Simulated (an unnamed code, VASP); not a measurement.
**HfSi3O8: VASP beside the unnamed code**

File INCAR:

```
ALGO = Normal
EDIFF = 1E-7
ENCUT = 520
GGA = PE
ISIF = 2
ISMEAR = 0
LASPH = True
LCHARG = False
LREAL = False
LWAVE = False
NBANDS = 47
NELM = 60
PREC = Accurate
SIGMA = 0.1
```

The input KPOINTS:

```
k-points
0
Gamma
  4 4 2
```

Contents of POSCAR:

```
HfSi3O8
1.0
    5.2955039000      0.0000000000      0.0000000000
   -2.6269784000      4.6067575000      0.0000000000
   -0.1406790000     -0.1379891000      9.1036683000
Hf Si O
1 3 8
Direct
    0.3212830000      0.6575700000      0.9375090000
    0.6794290000      0.3441630000      0.4325790000
    0.6508550000      0.3195280000      0.0807730000
    0.3492880000      0.6797050000      0.5468550000
    0.6229510000      0.0097750000      0.0329720000
    0.5299660000      0.5116300000      0.5120500000
    0.0280950000      0.5105000000      0.4676250000
    0.9577980000      0.5819900000      0.0228480000
    0.3152290000      0.6860050000      0.7236960000
    0.6261160000      0.3435330000      0.2568660000
    0.5307900000      0.0111120000      0.4882500000
    0.3882000000      0.3444900000      0.9979780000
```

Input for the unnamed code:

```yaml
crystal:
  lattice:
    - [5.2955039, 0.0, 0.0]
    - [-2.6269784, 4.6067575, 0.0]
    - [-0.140679, -0.1379891, 9.1036683]
  atoms:
    - { symbol: Hf, position: [0.321283, 0.65757, 0.937509] }
    - { symbol: Si, position: [0.679429, 0.344163, 0.432579] }
    - { symbol: Si, position: [0.650855, 0.319528, 0.080773] }
    - { symbol: Si, position: [0.349288, 0.679705, 0.546855] }
    - { symbol: O, position: [0.622951, 0.009775, 0.032972] }
    - { symbol: O, position: [0.529966, 0.51163, 0.51205] }
    - { symbol: O, position: [0.028095, 0.5105, 0.467625] }
    - { symbol: O, position: [0.957798, 0.58199, 0.022848] }
    - { symbol: O, position: [0.315229, 0.686005, 0.723696] }
    - { symbol: O, position: [0.626116, 0.343533, 0.256866] }
    - { symbol: O, position: [0.53079, 0.011112, 0.48825] }
    - { symbol: O, position: [0.3882, 0.34449, 0.997978] }
basis:
  ecutwfc: 420
kpoints:
  mp_grid: { grid: [4, 4, 2] }
hamiltonian:
  xc: pbe
scf:
  occupations: { method: gaussian, width: 0.1 }
  lower_state_search: "off"
output:
  forces: true
  stress: true
  eigenvalues: true
```

Alike in both runs: task single point; functional PBE; k mesh 4 × 4 × 2; occupations gaussian, width 0.1 eV; no spin polarisation.

|  | VASP | unnamed code |
| --- | --- | --- |
| version | VASP 6.6.1 | unnamed code |
| potentials or method | VASP PAW PBE potentials, release 64 (Hf_pv, Si, O) | scalar-relativistic, plane waves, PAW |
| plane-wave cutoff (eV) | 520 | 420 |
| valence electrons in the cell | 70 | 86 |

|  | VASP | unnamed code | unnamed code less VASP |
| --- | --- | --- | --- |
| gap on the k mesh at the Fermi level (eV) | 5.01 | 5.02 | +0.010 |
| least direct gap on the mesh (eV) | 5.01 | 5.02 | +0.010 |
| pressure (GPa) | -0.2 | 0.0 | +0.24 |
| rms of the force components (eV/Å) | 0.063 | 0.002 | -0.0610 |

Atom by atom the forces differ by 0.062 eV/Å (rms over components). VASP's potentials hold 70 valence electrons a cell and the unnamed code's 86, so a difference there can come from the potentials and not from the codes.

Neither program's run includes spin-orbit coupling.

Time and hardware:

- unnamed code: 5.1 s of wall time on 4 threads of an Arm Neoverse V1, started by `dft run input.yaml --threads 4 --pin off --max-ram 8192MiB --backend cpu --events-out ev --progress --plain --runs-dir out`.

Each time is that of a single run on a host shared with other jobs, which can slow it. A run may also have computed things that aren't shown. The unnamed code was a development build. These times show the scale of the cost.
